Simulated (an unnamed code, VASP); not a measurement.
This is a calculation of HfO2 for VASP 6.6.1.

The input INCAR:

```
SYSTEM = HfO2
ALGO     = Normal         ! electronic algorithm
EDIFF    = 1E-6           ! SCF threshold, eV
ENCUT    = 520            ! plane-wave cutoff, eV
GGA      = PE             ! functional
ISIF     = 2              ! what is computed and relaxed
ISMEAR   = -1             ! smearing method
LASPH    = .TRUE.         ! aspherical terms in the spheres
LCHARG   = .TRUE.         ! write CHGCAR
LELF     = .TRUE.         ! ELF
LREAL    = .FALSE.        ! projectors in reciprocal space
LVHAR    = .TRUE.       
LWAVE    = .FALSE.        ! write WAVECAR
NBANDS   = 56             ! bands
NELM     = 60             ! most SCF steps
PREC     = Accurate       ! precision mode
SIGMA    = 0.05           ! smearing width, eV
```

The input KPOINTS:

```
k-points
0
G
  5 5 5
  0 0 0
```

POSCAR

```
HfO2
1.0
    5.0488293586      0.0000000000      0.0000000000
    0.0000000000      5.1156143815      0.0000000000
   -0.8470580823      0.0000000000      5.1434008384
Hf O
4 8
Direct
    0.2755000000      0.4603000000      0.7080000000
    0.7245000000      0.9603000000      0.7920000000
    0.7245000000      0.5397000000      0.2920000000
    0.2755000000      0.0397000000      0.2080000000
    0.0742000000      0.1684000000      0.8467000000
    0.9258000000      0.6684000000      0.6533000000
    0.9258000000      0.8316000000      0.1533000000
    0.0742000000      0.3316000000      0.3467000000
    0.4487000000      0.7419000000      0.9801000000
    0.5513000000      0.2419000000      0.5199000000
    0.5513000000      0.2581000000      0.0199000000
    0.4487000000      0.7581000000      0.4801000000
```

Potentials or basis: VASP PAW PBE potentials, release 64 (Hf_pv, O).

Run with:

```sh
$ cat potpaw_PBE.64/Hf_pv/POTCAR potpaw_PBE.64/O/POTCAR > POTCAR
$ mpirun -np 1 vasp_std > vasp.out
```

Translate it to the unnamed code. Potentials there: unnamed-code PAW.

As run (the cutoff follows the program's own potentials):

The input input.yaml:

```yaml
crystal:
  lattice:
    - [5.0488293586, 0.0, 0.0]
    - [0.0, 5.1156143815, 0.0]
    - [-0.8470580823, 0.0, 5.1434008384]
  atoms:
    - { symbol: Hf, position: [0.2755, 0.4603, 0.708] }
    - { symbol: Hf, position: [0.7245, 0.9603, 0.792] }
    - { symbol: Hf, position: [0.7245, 0.5397, 0.292] }
    - { symbol: Hf, position: [0.2755, 0.0397, 0.208] }
    - { symbol: O, position: [0.0742, 0.1684, 0.8467] }
    - { symbol: O, position: [0.9258, 0.6684, 0.6533] }
    - { symbol: O, position: [0.9258, 0.8316, 0.1533] }
    - { symbol: O, position: [0.0742, 0.3316, 0.3467] }
    - { symbol: O, position: [0.4487, 0.7419, 0.9801] }
    - { symbol: O, position: [0.5513, 0.2419, 0.5199] }
    - { symbol: O, position: [0.5513, 0.2581, 0.0199] }
    - { symbol: O, position: [0.4487, 0.7581, 0.4801] }
hamiltonian:
  xc: pbe
  pseudopotentials: { kind: paw, core: large }
kpoints:
  mp_grid: { grid: [5, 5, 5] }
scf:
  occupations: { method: fermi_dirac, width: 0.05 }
output:
  forces: true
  stress: true
  eigenvalues: true
```

Potentials or basis: unnamed-code PAW.

Run with:

```sh
$ dft run input.yaml --threads 2 --pin off --max-ram 5120MiB --backend cpu --events-out ev --progress --plain --runs-dir out
```

Both were run:

|  | VASP | unnamed code | unnamed code less VASP |
| --- | --- | --- | --- |
| gap on the k mesh at the Fermi level (eV) | 4.31 | 4.34 | +0.036 |
| least direct gap on the mesh (eV) | 4.36 | 4.40 | +0.033 |
| pressure (GPa) | 13.8 | 17.3 | +3.46 |
| traceless stress, the component that is largest in VASP (GPa) | 0.99 | 1.21 | +0.215 |
| rms of the force components (eV/Å) | 0.262 | 0.288 | +0.0261 |

Atom by atom the forces differ by 0.035 eV/Å (rms over components). VASP's potentials hold 88 valence electrons a cell and the unnamed code's 152, so a difference there can come from the potentials and not from the codes.

Spin-orbit coupling is off throughout. Noted on the unnamed code's run: odd divisions of the mesh miss points on the zone boundary, where band edges often lie, so the gap on the mesh can be too wide.

How long it took:

- unnamed code: 9.9 s of wall time on 2 threads of an Intel Xeon at 2.6 GHz (Ice Lake), started by `dft run input.yaml --threads 2 --pin off --max-ram 5120MiB --backend cpu --events-out ev --progress --plain --runs-dir out`.

Each run was timed once on a shared host, so it is rough. A time includes anything else that the run computed. The unnamed code was a development build.
